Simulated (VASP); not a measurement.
## TiB2: single point with LDA

Crystal: TiB2.

```
CELL_PARAMETERS angstrom
2.97378 0.00000 0.00000
-1.48689 2.57537 0.00000
0.00000 0.00000 3.13840
ATOMIC_POSITIONS crystal
Ti 0.00000 0.00000 0.00000
B 0.33333 0.66667 0.50000
B 0.66667 0.33333 0.50000
```

```
Program             : VASP 6.6.1
Task                : single point
Functional          : LDA
Potentials or basis : VASP PAW LDA potentials, release 64 (Ti_sv, B)
Cutoff              : 500 eV
k mesh              : 16 × 16 × 13
Occupations         : fermi-dirac, width 0.1 eV
Spin                : no spin polarisation
```

```yaml
Pressure: 6.6 GPa
Band_gap_on_the_k_mesh: zero (bands 9 and 10 overlap by 0.55 eV)
```

Stress tensor (GPa, compression positive):
```
6.98 0.00 0.00
0.00 6.98 0.00
0.00 0.00 5.82
```

Levels at points of the mesh, in eV from the Fermi level:
| k point | band 7 | band 8 | band 9 | band 10 | band 11 | band 12 |
| --- | --- | --- | --- | --- | --- | --- |
| (0.00, 0.00, 0.00) | -2.80 | -2.25 | -2.16 | 2.07 | 2.07 | 4.01 |
| (0.50, 0.00, 0.00) | -3.34 | -3.34 | -2.44 | 1.47 | 2.96 | 3.50 |

It took 54 s on 1 thread of Intel(R) Xeon(R) Processor (Emerald Rapids), with other jobs on the host, peak memory 0.18 GiB.

Caveat: the cell stands under pressure.
